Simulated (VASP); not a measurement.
# MgS (Fm-3m) in VASP: further runs

The runs below take MgS through single point, with PBE.

All numbers are computed with VASP 6.6.1; they aren't measurements. Logs are shortened: lines on timing, memory, paths and dates and some standing lists are left out, and cuts for length are marked.

## 1. The cell of the first run

The structure is cubic, space group Fm-3m (No. 225). The conventional cell has a = 5.230 Å, b = 5.230 Å, c = 5.230 Å, α = 90.00°, β = 90.00°, γ = 90.00°. Mg (site symmetry m-3m) has 6 S at 2.61 Å within 3.4 Å. Within 3.4 Å of S (site symmetry m-3m) lie 6 Mg at 2.61 Å.

## 2. Single point, PBE

Contents of INCAR:

```
PREC = Accurate
ENCUT = 600
EDIFF = 1E-6
ISMEAR = 0
SIGMA = 0.02
LREAL = False
LASPH = True
NELM = 120
ALGO = Normal
ISIF = 2
LWAVE = False
LCHARG = False
GGA = PE
NBANDS = 16
GGA_COMPAT = False
```

Contents of KPOINTS:

```
regular mesh
0
Gamma
  6 6 6
```

Contents of POSCAR:

```
MgS
1.0
    3.6978439483      0.0000000000      0.0000000000
    0.0000000000      3.6978439483      0.0000000000
    0.0000000000      0.0000000000      5.2295410552
Mg S
2 2
Direct
    0.0000000000      0.0000000000      0.0000000000
    0.5000000000      0.5000000000      0.5000000000
    0.5000000000      0.5000000000      0.0000000000
    0.0000000000      0.0000000000      0.5000000000
```

Potentials or basis: VASP PAW PBE potentials, release 64 (Mg, S).

The run is started by

```console
$ cat potpaw_PBE.64/Mg/POTCAR potpaw_PBE.64/S/POTCAR > POTCAR
$ mpirun -np 1 vasp_std > vasp.out
```

OUTCAR:

```text
PREC = Accurate
   ENCUT = 600
   EDIFF = 1E-6
   ISMEAR = 0
   LREAL = False
   LASPH = True
   NELM = 120
   ISIF = 2
   GGA = PE

 ion  position               nearest neighbor table
   1  0.000  0.000  0.000-   4 2.61   4 2.61   3 2.61   3 2.61   3 2.61   3 2.61
   2  0.500  0.500  0.500-   3 2.61   3 2.61   4 2.61   4 2.61   4 2.61   4 2.61
   3  0.500  0.500  0.000-   2 2.61   2 2.61   1 2.61   1 2.61   1 2.61   1 2.61
   4  0.000  0.000  0.500-   1 2.61   1 2.61   2 2.61   2 2.61   2 2.61   2 2.61

  LATTYP: Found a simple tetragonal cell.
 ALAT       =     3.6978439483
 C/A-ratio  =     1.4142135602

  Lattice vectors:

 A1 = (   3.6978439483,   0.0000000000,   0.0000000000)
 A2 = (   0.0000000000,   3.6978439483,   0.0000000000)
 A3 = (   0.0000000000,   0.0000000000,   5.2295410552)

Analysis of symmetry for initial positions (statically):
=====================================================================
 Subroutine PRICEL returns following result:

  LATTYP: Found a face centered cubic cell.
 ALAT       =     5.2295410592

  Lattice vectors:

 A1 = (  -1.8489219742,  -1.8489219742,  -2.6147705276)
 A2 = (   1.8489219741,  -1.8489219741,  -2.6147705276)
 A3 = (   0.0000000000,  -3.6978439483,   0.0000000000)

   2 primitive cells build up your supercell.

 Routine SETGRP: Setting up the symmetry group for a
 simple tetragonal supercell.

 Subroutine GETGRP returns: Found 16 space group operations
 (whereof 16 operations were pure point group operations)
 out of a pool of 16 trial point group operations.

The static configuration has the point symmetry D_4h.

Analysis of symmetry for dynamics (positions and initial velocities):
=====================================================================
 Subroutine PRICEL returns following result:

  LATTYP: Found a face centered cubic cell.
 ALAT       =     5.2295410592

  Lattice vectors:

 A1 = (  -1.8489219742,  -1.8489219742,  -2.6147705276)
 A2 = (   1.8489219741,  -1.8489219741,  -2.6147705276)
 A3 = (   0.0000000000,  -3.6978439483,   0.0000000000)

   2 primitive cells build up your supercell.

 Routine SETGRP: Setting up the symmetry group for a
 simple tetragonal supercell.

 Subroutine GETGRP returns: Found 16 space group operations
 (whereof 16 operations were pure point group operations)
[... 100 lines left out ...]
   ENCUT  =  600.0 eV  44.10 Ry    6.64 a.u.   7.39  7.39 10.44*2*pi/ulx,y,z
   NELM   =    120;   NELMIN=  2; NELMDL= -5     # of ELM steps
   EDIFF  = 0.1E-05   stopping-criterion for ELM
   LREAL  =      F    real-space projection
   EDIFFG = 0.1E-04   stopping-criterion for IOM
   NSW    =      0    number of steps for IOM
   IBRION =     -1    ionic relax: 0-MD 1-quasi-New 2-CG
   NFREE  =      0    steps in history (QN), initial steepest desc. (CG)
   ISIF   =      2    stress and relaxation
   ISYM   =      2    0-nonsym 1-usesym 2-fastsym
   POTIM  = 0.5000    time-step for ionic-motion
   TEBEG  =    0.0;   TEEND  =   0.0 temperature during run
   PSTRESS=    0.0 pullay stress
   NELECT =      16.0000    total number of electrons
   NUPDOWN=      -1.0000    fix difference up-down
   EMIN   =  10.00;   EMAX   =-10.00  energy-range for DOS
   EFERMI =   0.00;   METHOD = LEGACY
   ISMEAR =     0;   SIGMA  =   0.02  broadening in eV -4-tet -1-fermi 0-gaus
   EFERMI_NEDOS =   21; number of points for ismear=-14 and -15
   IALGO  =     38    algorithm
   IMIX   =      4    mixing-type and parameters
     AMIX     =   0.40;   BMIX     =  1.00
     AMIX_MAG =   1.60;   BMIX_MAG =  1.00
  volume/ion in A,a.u.               =      17.88       120.64
  Fermi-wavevector in a.u.,A,eV,Ry     =   0.993866  1.878135 13.439427  0.987770
  Thomas-Fermi vector in A             =   2.125778
   LORBIT       =      0    0 simple, 1 ext, 2 COOP (PROOUT), +10 PAW based schemes
   GGA     = PE    functional components
   LHFCALC =     F    Hartree Fock is set to
   AEXX    =    0.0000 exact exchange contribution
   IVDW    =     0    specifies the selected vdW correction
   LEPSILON=     F    determine dielectric tensor
   LRPA    =     F    only Hartree local field effects (RPA)
 non-spin polarized calculation
 Gauss-broadening in eV      SIGMA  =   0.02
  energy-cutoff  :      600.00
  volume of cell :       71.51
 maximum number of plane-waves:      2429
 NGX is ok and might be reduce to    30

 number of electron      16.0000002 magnetization

 Free energy of the ion-electron system (eV)
  ---------------------------------------------------
  ext. energy  EPLUGINS =         0.00000000
  ---------------------------------------------------
  free energy    TOTEN  =       -17.00515237 eV

  energy without entropy =      -17.00515237  energy(sigma->0) =      -17.00515237

 E-fermi :   3.7123     XC(G=0):  -9.6260

 val. band max:        3.5922017154   @ k =   0.0000   0.0000   0.0000
 cond. band min:       6.3340759937   @ k =   0.5000   0.5000   0.0000
 fundamental gap:      2.7418742783
 Fermi energy:         3.7122910107

 k-point     1 :       0.0000    0.0000    0.0000
  band No.  band energies     occupation
      1      -8.9896      2.00000
      2      -7.3629      2.00000
      3      -0.5223      2.00000
      4       1.9435      2.00000
      5       1.9435      2.00000
      6       3.5920      2.00000
[... 433 lines left out ...]
      3      -0.9652      2.00000
      4      -0.9652      2.00000
      5       2.6502      2.00000
      6       2.6502      2.00000
[... 8 lines left out ...]
     15      13.6747      0.00000
     16      13.6747      0.00000

 [... further k-points ...]

------------------------ aborting loop because EDIFF is reached ----------------------------------------

  FORCE on cell =-STRESS in cart. coord.  units (eV):
  Direction    XX          YY          ZZ          XY          YZ          ZX
  --------------------------------------------------------------------------------------
  -------------------------------------------------------------------------------------
  Total       -0.1081887     -0.1081887     -0.1258323      0.0000000      0.0000000      0.0000000
  in kB       -2.4239952     -2.4239952     -2.8193035      0.0000000      0.0000000      0.0000000
  external PRESSURE =      -2.5557646 kB  Pullay stress =       0.0000000 kB

 VOLUME and BASIS-vectors are now :
 -----------------------------------------------------------------------------
  energy-cutoff  :      600.00
  volume of cell :       71.51
      direct lattice vectors                 reciprocal lattice vectors
     3.697843948  0.000000000  0.000000000     0.270427853  0.000000000  0.000000000
     0.000000000  3.697843948  0.000000000     0.000000000  0.270427853  0.000000000
     0.000000000  0.000000000  5.229541055     0.000000000  0.000000000  0.191221369

 POSITION                                       TOTAL-FORCE (eV/Angst)
 -----------------------------------------------------------------------------------
      0.00000      0.00000      0.00000        -0.000000     -0.000000     -0.000000
      1.84892      1.84892      2.61477         0.000000      0.000000     -0.000000
      1.84892      1.84892      0.00000        -0.000000     -0.000000      0.000000
      0.00000      0.00000      2.61477        -0.000000     -0.000000     -0.000000
 -----------------------------------------------------------------------------------
    total drift:                                0.000000      0.000000      0.000000

  FREE ENERGIE OF THE ION-ELECTRON SYSTEM (eV)
  ---------------------------------------------------
  free  energy   TOTEN  =       -17.0051523741 eV

  energy  without entropy=      -17.0051523741  energy(sigma->0) =      -17.00515237
```

Run time: 32 s. Hardware: 1 thread of Intel Xeon Platinum 8488C (Sapphire Rapids), shared host; peak memory 0.21 GiB.

What came out:

| Quantity | Value |
| --- | --- |
| Free energy | -17.0052 eV |
| Pressure | -0.3 GPa |
| Band gap on the k mesh | 2.74 eV |

A k mesh can miss the band edges.

## 3. Single point, PBE

Contents of INCAR:

```
PREC     = Accurate       # precision mode
ENCUT    = 600            # plane-wave cutoff, eV
EDIFF    = 1E-6           # SCF threshold, eV
ISMEAR   = 0              # smearing method
SIGMA    = 0.1            # smearing width, eV
LREAL    = False          # projectors in reciprocal space
LASPH    = True           # aspherical terms in the spheres
NELM     = 120            # most SCF steps
ALGO     = Normal         # electronic algorithm
ISIF     = 2              # what is computed and relaxed
LWAVE    = False          # write WAVECAR
LCHARG   = False          # write CHGCAR
GGA      = PE             # functional
NBANDS   = 16             # bands
GGA_COMPAT= False
```

Contents of KPOINTS:

```
regular mesh
0
Gamma
  6 6 4
```

POSCAR is that of step 2.

Potentials or basis: VASP PAW PBE potentials, release 64 (Mg, S).

The run is started by

```console
$ cat potpaw_PBE.64/Mg/POTCAR potpaw_PBE.64/S/POTCAR > POTCAR
$ mpirun -np 1 vasp_std > vasp.out
```

It took 45 s on 1 thread of Intel Xeon 8481C, shared host; peak memory 0.2 GiB.

Results (log left out):

- Free energy: -17.0051 eV
- Pressure: -0.3 GPa
- Band gap on the k mesh: 2.74 eV

Levels at points of the mesh, in eV from the valence-band top:
| k point | band 4 | band 5 | band 6 | band 7 | band 8 | band 9 | band 10 | band 11 | band 12 | band 13 |
| --- | --- | --- | --- | --- | --- | --- | --- | --- | --- | --- |
| (0.00, 0.00, 0.00) | -1.65 | -1.65 | 0.00 | 0.00 | 0.00 | 2.74 | 3.59 | 4.44 | 7.96 | 7.96 |
| (0.50, 0.00, 0.00) | -3.64 | -2.28 | -2.28 | -0.61 | -0.61 | 5.66 | 5.66 | 7.47 | 7.47 | 7.86 |
| (0.50, 0.50, 0.00) | -4.11 | -1.65 | -1.65 | -1.65 | -1.65 | 2.74 | 2.74 | 4.44 | 4.44 | 11.86 |
| (0.00, 0.00, 0.50) | -2.52 | -0.95 | -0.95 | -0.95 | -0.95 | 4.94 | 4.94 | 5.66 | 5.66 | 8.12 |
| (0.50, 0.00, 0.50) | -4.75 | -0.57 | -0.57 | -0.57 | -0.57 | 4.53 | 4.53 | 6.89 | 6.89 | 6.89 |
| (0.50, 0.50, 0.50) | -3.16 | -3.16 | -3.16 | -2.32 | -2.32 | 5.19 | 5.19 | 7.93 | 7.93 | 7.93 |

A k mesh can miss the band edges.

## 4. Single point, PBE

Contents of INCAR:

```
SYSTEM = MgS
PREC = Accurate ; ENCUT = 600
EDIFF = 1E-6 ; ISMEAR = 0
SIGMA = 0.02 ; LREAL = .False.
LASPH = .True. ; NELM = 120
ALGO = Normal ; ISIF = 2
LWAVE = .False. ; LCHARG = .False.
GGA = PE ; NBANDS = 16
GGA_COMPAT = .False.
```

Contents of KPOINTS:

```
Automatic mesh
0
Gamma
  6 6 6
  0 0 0
```

POSCAR is that of step 3.

The run is started by

```console
$ cat potpaw_PBE.64/Mg/POTCAR potpaw_PBE.64/S/POTCAR > POTCAR
$ mpirun -np 1 vasp_std > vasp.out
```

It took 40 s on 1 thread of Intel Xeon 8481C, shared host; peak memory 0.21 GiB.

Results (log left out):

```yaml
Free_energy: -17.0052 eV
Pressure: -0.3 GPa
Band_gap_on_the_k_mesh: 2.74 eV
```

Levels at points of the mesh, in eV from the valence-band top:
| k point | band 4 | band 5 | band 6 | band 7 | band 8 | band 9 | band 10 | band 11 | band 12 | band 13 |
| --- | --- | --- | --- | --- | --- | --- | --- | --- | --- | --- |
| (0.00, 0.00, 0.00) | -1.65 | -1.65 | 0.00 | 0.00 | 0.00 | 2.74 | 3.59 | 4.44 | 7.96 | 7.96 |
| (0.50, 0.00, 0.00) | -3.64 | -2.28 | -2.28 | -0.61 | -0.61 | 5.66 | 5.66 | 7.47 | 7.47 | 7.86 |
| (0.50, 0.50, 0.00) | -4.11 | -1.65 | -1.65 | -1.65 | -1.65 | 2.74 | 2.74 | 4.44 | 4.44 | 11.86 |
| (0.00, 0.00, 0.50) | -2.52 | -0.95 | -0.95 | -0.95 | -0.95 | 4.94 | 4.94 | 5.66 | 5.66 | 8.12 |
| (0.50, 0.00, 0.50) | -4.75 | -0.57 | -0.57 | -0.57 | -0.57 | 4.53 | 4.53 | 6.89 | 6.89 | 6.89 |
| (0.50, 0.50, 0.50) | -3.16 | -3.16 | -3.16 | -2.32 | -2.32 | 5.19 | 5.19 | 7.93 | 7.93 | 7.93 |

A k mesh can miss the band edges.
